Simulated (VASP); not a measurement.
# TiPt3 (Pm-3m) in VASP: a series of runs

The runs below take TiPt3 through single point, with PBE, HSE06.

Program: VASP 6.6.1. These are calculated values, not measurements. Logs are shortened: lines on timing, memory, paths and dates and some standing lists are left out, and cuts for length are marked.

## 1. The cell of the first run

It takes space group Pm-3m (No. 221, cubic). The conventional cell has a = 4.005 Å, b = 4.005 Å, c = 4.005 Å, α = 90.00°, β = 90.00°, γ = 90.00°. Pt (site symmetry 4/mmm) has 8 Pt at 2.83 Å and 4 Ti at 2.83 Å within 3.7 Å. Ti (site symmetry m-3m) has 12 Pt at 2.83 Å within 3.7 Å.

## 2. Single point, PBE

Input file INCAR:

```
ALGO = Normal
EDIFF = 1E-6
ENCUT = 500
GGA = PE
GGA_COMPAT = F
ISIF = 2
ISMEAR = -1
LASPH = T
LCHARG = T
LELF = T
LREAL = F
LVHAR = T
LWAVE = F
NBANDS = 29
NELM = 120
PREC = Accurate
SIGMA = 0.1
```

Input file KPOINTS:

```
k-points
0
Gamma
  8 8 8
```

Input file POSCAR:

```
TiPt3
1.0
    4.0046530000      0.0000000000      0.0000000000
    0.0000000000      4.0046530000      0.0000000000
    0.0000000000      0.0000000000      4.0046530000
Pt Ti
3 1
Direct
    0.0000000000      0.5000000000      0.5000000000
    0.5000000000      0.0000000000      0.5000000000
    0.5000000000      0.5000000000      0.0000000000
    0.0000000000      0.0000000000      0.0000000000
```

Potentials or basis: VASP PAW PBE potentials, release 64 (Pt, Ti_sv).

Command:

```sh
cat potpaw_PBE.64/Pt/POTCAR potpaw_PBE.64/Ti_sv/POTCAR > POTCAR
mpirun -np 1 vasp_std > vasp.out
```

OUTCAR:

```text
EDIFF = 1E-6
   ENCUT = 500
   GGA = PE
   ISIF = 2
   ISMEAR = -1
   LASPH = T
   LREAL = F
   NELM = 120
   PREC = Accurate

 ion  position               nearest neighbor table
   1  0.000  0.500  0.500-   2 2.83   3 2.83   4 2.83   3 2.83   4 2.83   2 2.83   4 2.83   4 2.83
                             2 2.83   3 2.83   3 2.83   2 2.83
   2  0.500  0.000  0.500-   1 2.83   3 2.83   4 2.83   3 2.83   4 2.83   1 2.83   3 2.83   3 2.83
                             1 2.83   4 2.83   4 2.83   1 2.83
   3  0.500  0.500  0.000-   1 2.83   2 2.83   4 2.83   1 2.83   2 2.83   2 2.83   4 2.83   2 2.83
                             1 2.83   4 2.83   1 2.83   4 2.83
   4  0.000  0.000  0.000-   1 2.83   2 2.83   3 2.83   1 2.83   2 2.83   1 2.83   3 2.83   1 2.83
                             2 2.83   3 2.83   2 2.83   3 2.83

  LATTYP: Found a simple cubic cell.
 ALAT       =     4.0046530000

  Lattice vectors:

 A1 = (   4.0046530000,   0.0000000000,   0.0000000000)
 A2 = (   0.0000000000,   4.0046530000,   0.0000000000)
 A3 = (   0.0000000000,   0.0000000000,   4.0046530000)

Analysis of symmetry for initial positions (statically):
=====================================================================
 Subroutine PRICEL returns:
 Original cell was already a primitive cell.

 Routine SETGRP: Setting up the symmetry group for a
 simple cubic supercell.

 Subroutine GETGRP returns: Found 48 space group operations
 (whereof 48 operations were pure point group operations)
 out of a pool of 48 trial point group operations.

The static configuration has the point symmetry O_h .

Analysis of symmetry for dynamics (positions and initial velocities):
=====================================================================
 Subroutine PRICEL returns:
 Original cell was already a primitive cell.

 Routine SETGRP: Setting up the symmetry group for a
 simple cubic supercell.

 Subroutine GETGRP returns: Found 48 space group operations
 (whereof 48 operations were pure point group operations)
 out of a pool of 48 trial point group operations.

The dynamic configuration has the point symmetry O_h .

 Subroutine INISYM returns: Found 48 space group operations
 (whereof 48 operations are pure point group operations),
 and found     1 'primitive' translations

----------------------------------------------------------------------------------------

                                     Primitive cell

[... 88 lines left out ...]
   ISPIN  =      1    spin polarized calculation?
   LNONCOLLINEAR =      F non collinear calculations
   LSORBIT =      F    spin-orbit coupling
   LASPH  =      T    aspherical Exc in radial PAW
   ENCUT  =  500.0 eV  36.75 Ry    6.06 a.u.   7.30  7.30  7.30*2*pi/ulx,y,z
   NELM   =    120;   NELMIN=  2; NELMDL= -5     # of ELM steps
   EDIFF  = 0.1E-05   stopping-criterion for ELM
   LREAL  =      F    real-space projection
   EDIFFG = 0.1E-04   stopping-criterion for IOM
   NSW    =      0    number of steps for IOM
   IBRION =     -1    ionic relax: 0-MD 1-quasi-New 2-CG
   NFREE  =      0    steps in history (QN), initial steepest desc. (CG)
   ISIF   =      2    stress and relaxation
   ISYM   =      2    0-nonsym 1-usesym 2-fastsym
   POTIM  = 0.5000    time-step for ionic-motion
   TEBEG  =    0.0;   TEEND  =   0.0 temperature during run
   PSTRESS=    0.0 pullay stress
   NELECT =      42.0000    total number of electrons
   NUPDOWN=      -1.0000    fix difference up-down
   EMIN   =  10.00;   EMAX   =-10.00  energy-range for DOS
   EFERMI =   0.00;   METHOD = LEGACY
   ISMEAR =    -1;   SIGMA  =   0.10  broadening in eV -4-tet -1-fermi 0-gaus
   EFERMI_NEDOS =   21; number of points for ismear=-14 and -15
   IALGO  =     38    algorithm
   IMIX   =      4    mixing-type and parameters
     AMIX     =   0.40;   BMIX     =  1.00
     AMIX_MAG =   1.60;   BMIX_MAG =  1.00
  volume/ion in A,a.u.               =      16.06       108.35
  Fermi-wavevector in a.u.,A,eV,Ry     =   1.420997  2.685294 27.473310  2.019231
  Thomas-Fermi vector in A             =   2.541853
   LORBIT       =      0    0 simple, 1 ext, 2 COOP (PROOUT), +10 PAW based schemes
   GGA     = PE    functional components
   LHFCALC =     F    Hartree Fock is set to
   AEXX    =    0.0000 exact exchange contribution
   IVDW    =     0    specifies the selected vdW correction
   LEPSILON=     F    determine dielectric tensor
   LRPA    =     F    only Hartree local field effects (RPA)
 non-spin polarized calculation
  energy-cutoff  :      500.00
  volume of cell :       64.22
 maximum number of plane-waves:      1654
 NGX is ok and might be reduce to    30

 number of electron      42.0000004 magnetization

 Free energy of the ion-electron system (eV)
  ---------------------------------------------------
  ext. energy  EPLUGINS =         0.00000000
  ---------------------------------------------------
  free energy    TOTEN  =       -29.49910461 eV

  energy without entropy =      -29.43220717  energy(sigma->0) =      -29.46565589

 E-fermi :  10.4077     XC(G=0): -12.8112

 val. band max:       10.3113613827   @ k =   0.5000   0.0000   0.0000
 cond. band min:      10.4163530785   @ k =   0.0000   0.0000   0.0000
 fundamental gap:      0.1049916958
 Fermi energy:        10.4076676980

 k-point     1 :       0.0000    0.0000    0.0000
  band No.  band energies     occupation
      1     -47.8001      2.00000
      2     -23.9966      2.00000
      3     -23.9966      2.00000
      4     -23.9966      2.00000
      5       1.0066      2.00000
      6       3.8474      2.00000
[... 757 lines left out ...]
     28      13.6907      0.00000
     29      17.7069      0.00000

 [... further k-points ...]
[... 5 lines left out ...]
  --------------------------------------------------------------------------------------
  -------------------------------------------------------------------------------------
  Total       -3.7264523     -3.7264523     -3.7264523     -0.0000000      0.0000000     -0.0000000
  in kB      -92.9632880    -92.9632880    -92.9632880     -0.0000000      0.0000000     -0.0000000
  external PRESSURE =     -92.9632880 kB  Pullay stress =       0.0000000 kB

 VOLUME and BASIS-vectors are now :
 -----------------------------------------------------------------------------
  energy-cutoff  :      500.00
  volume of cell :       64.22
      direct lattice vectors                 reciprocal lattice vectors
     4.004653000  0.000000000  0.000000000     0.249709525  0.000000000  0.000000000
     0.000000000  4.004653000  0.000000000     0.000000000  0.249709525  0.000000000
     0.000000000  0.000000000  4.004653000     0.000000000  0.000000000  0.249709525

 POSITION                                       TOTAL-FORCE (eV/Angst)
 -----------------------------------------------------------------------------------
      0.00000      2.00233      2.00233         0.000000      0.000000      0.000000
      2.00233      0.00000      2.00233         0.000000      0.000000      0.000000
      2.00233      2.00233      0.00000         0.000000      0.000000      0.000000
      0.00000      0.00000      0.00000         0.000000      0.000000      0.000000
 -----------------------------------------------------------------------------------
    total drift:                                0.000000      0.000000     -0.000000

  FREE ENERGIE OF THE ION-ELECTRON SYSTEM (eV)
  ---------------------------------------------------
  free  energy   TOTEN  =       -29.4991046102 eV

  energy  without entropy=      -29.4322071678  energy(sigma->0) =      -29.46565589
```

stdout:

```text
POSCAR found type information on POSCAR PtTi
 POSCAR found :  2 types and       4 ions
 scaLAPACK will be used
 LDA part: xc-table for (Slater+PW92), standard interpolation
 POSCAR, INCAR and KPOINTS ok, starting setup
 FFT: planning ... GRIDC
 FFT: planning ... GRID_SOFT
 FFT: planning ... GRID
 WAVECAR not read
 entering main loop
```

Run time: 70 s. Hardware: 1 thread of AMD EPYC (Zen 3), shared host; peak memory 0.17 GiB.

Results:

```yaml
Free_energy: -29.4991 eV
Pressure: -9.3 GPa
Band_gap_on_the_k_mesh: zero (bands 21 and 22 overlap by 1.71 eV)
```

Levels at points of the mesh, in eV from the Fermi level:
| k point | band 19 | band 20 | band 21 | band 22 | band 23 | band 24 |
| --- | --- | --- | --- | --- | --- | --- |
| (0.00, 0.00, 0.00) | 0.01 | 0.01 | 1.28 | 1.28 | 1.67 | 1.67 |
| (0.50, 0.00, 0.00) | -2.30 | -1.23 | -0.10 | -0.10 | 0.01 | 0.52 |
| (0.50, 0.50, 0.00) | -2.09 | -2.05 | -1.99 | 0.27 | 0.27 | 0.43 |
| (0.50, 0.50, 0.50) | -0.47 | -0.47 | -0.43 | -0.43 | -0.43 | 1.09 |

Caveat: the cell stands under tension; spin-orbit coupling is left out, which moves the levels of the heavy elements.

[end of part 1 of 2]

The gap in the log of VASP goes by the Fermi energy; the results here count the filled bands.